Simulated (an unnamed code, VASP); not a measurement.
BaTiO3: VASP beside the unnamed code

```
Ba Ti O
1.0
     3.94574    0.00000    0.00000
     0.00000    3.94574    0.00000
     0.00000    0.00000    3.96370
Ba Ti O
1 1 3
Direct
  0.00000 0.00000 0.00000
  0.50000 0.50000 0.50000
  0.50000 0.50000 0.00000
  0.50000 0.00000 0.50000
  0.00000 0.50000 0.50000
```

Change from the starting cell: volume scaled by 0.96, PAW files.

Alike in both runs: task electric field gradients; functional PBE; k mesh 7 × 7 × 7; occupations fermi-dirac, width 0.03 eV; no spin polarisation.

```csv
,VASP,unnamed code
version,VASP 6.6.1,unnamed code
potentials or method,"VASP PAW PBE potentials, release 64 (Ba_sv, Ti_sv, O_h)","PAW with the unnamed code's default frozen-core files, scalar-relativistic"
plane-wave cutoff (eV),1000,420
valence electrons in the cell,40,40
```

|  | VASP | unnamed code | unnamed code less VASP |
| --- | --- | --- | --- |
| gap on the k mesh at the Fermi level (eV) | 1.89 | 1.95 | +0.065 |
| size of Vzz on the site where it differs most (V/Å²) | 20.8 | 21.6 | +0.80 |

Spin-orbit coupling is off throughout.

Cost of the runs:

- unnamed code: 3.2 s of wall time on 2 threads of an Arm Neoverse V2, started by `dft run input.yaml --threads 2 --pin off --max-ram 6144MiB --backend cpu --events-out ev --progress --plain --runs-dir out`.

Each time is that of a single run on a shared host, so it is rough. A time includes anything else that the run computed. The unnamed code was a development build. These times show the scale of the cost.
